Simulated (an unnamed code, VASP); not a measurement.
Two plane-wave programs on InO5

File INCAR:

```
SYSTEM = InO5
  ALGO = Normal
  EDIFF = 1E-6
  EDIFFG = -0.04
  ENCUT = 600
  GGA = PE
  IBRION = 2
  ISIF = 3
  ISMEAR = 0
  ISPIN = 2
  LASPH = .True.
  LCHARG = .False.
  LORBIT = 11
  LREAL = .False.
  LWAVE = .False.
  MAGMOM = 0 1 1 1 1 1
  NELM = 150
  NSW = 90
  PREC = Accurate
  SIGMA = 0.1
```

The input KPOINTS:

```
k-points
0
Gamma
  6 6 4
  0 0 0
```

The input POSCAR:

```
InO5
1.0
    4.6683712200      0.0000000000      0.0000000000
   -2.3341856100      4.0429280700      0.0000000000
    0.0000000000      0.0000000000      3.8919082600
In O
1 5
Direct
    0.0000000000      0.0000000000      0.0000000000
    0.5000000000      0.0000000000      0.5000000000
    0.5000000000      0.5000000000      0.5000000000
    0.0000000000      0.5000000000      0.5000000000
    0.3333333300      0.6666666700      0.0000000000
    0.6666666700      0.3333333300      0.0000000000
```

Input for the unnamed code:

```yaml
crystal:
  lattice:
    - [4.66837122, 0.0, 0.0]
    - [-2.33418561, 4.04292807, 0.0]
    - [0.0, 0.0, 3.89190826]
  atoms:
    - { symbol: In, position: [0.0, 0.0, 0.0] }
    - { symbol: O, position: [0.5, 0.0, 0.5], spin: 1.0 }
    - { symbol: O, position: [0.5, 0.5, 0.5], spin: 1.0 }
    - { symbol: O, position: [0.0, 0.5, 0.5], spin: 1.0 }
    - { symbol: O, position: [0.33333333, 0.66666667, 0.0], spin: 1.0 }
    - { symbol: O, position: [0.66666667, 0.33333333, 0.0], spin: 1.0 }
basis:
  ecutwfc: 420
kpoints:
  mp_grid: { grid: [6, 6, 4] }
hamiltonian:
  xc: pbe
scf:
  occupations: { method: gaussian, width: 0.1 }
  lower_state_search: "off"
output:
  forces: true
  stress: true
  eigenvalues: true
  populations: true
magnetization:
  spin_polarized: true
relax:
  adjacent_minimum: "off"
  f_tol: 0.04
  max_steps: 70
  cell: { stress_tol: 0.4 }
```

Change from the starting cell: species swapped into the YFe5 type (P6/mmm, No. 191).

Alike in both runs: task relaxation of cell and atoms; functional PBE; k mesh 6 × 6 × 4; occupations gaussian, width 0.1 eV; collinear spin.

|  | VASP | unnamed code |
| --- | --- | --- |
| version | VASP 6.6.1 | unnamed code |
| potentials or method | VASP PAW PBE potentials, release 64 (In_d, O) | scalar-relativistic, plane waves, PAW |
| plane-wave cutoff (eV) | 600 | 420 |
| valence electrons in the cell | 43 | 43 |

VASP gave:

```
gap on the k mesh at the Fermi level, each at its own relaxed structure (eV)  : none
net moment per atom (μB)                                                      : 0.00
size of the moment on the site where the two differ most (μB)                 : 0.00
relaxed volume (Å³/atom)                                                      : 10.72
relaxed length of the cell vector where the two differ most in proportion (Å) : 5.208
```

Problem. Estimate the unnamed code's values.

Solution. gap on the k mesh at the Fermi level, each at its own relaxed structure (eV): none; net moment per atom (μB): 0.11; size of the moment on the site where the two differ most (μB): 0.19; relaxed volume (Å³/atom): 13.19; relaxed length of the cell vector where the two differ most in proportion (Å): 6.440.

The net moments are unlike, so the other rows may belong to different states. Site moments also hang on the region over which each program counts them. A gap of «none» marks a metal or a gap that the smearing closes. The unnamed code's warnings: cell relax basis refresh.

The k mesh is coarse, so the values compare programs but aren't converged.

Run times:

- unnamed code: 179 s of wall time on 1 thread of an Arm Neoverse V2, started by `dft run input.yaml --threads 1 --pin off --max-ram 2560MiB --backend cpu --events-out ev --progress --plain --runs-dir out`.

Each run was timed once on a host shared with other jobs, which can slow it. The unnamed code's time covers its whole relaxation, of 33 steps. The unnamed code was a development build. These times show the scale of the cost.
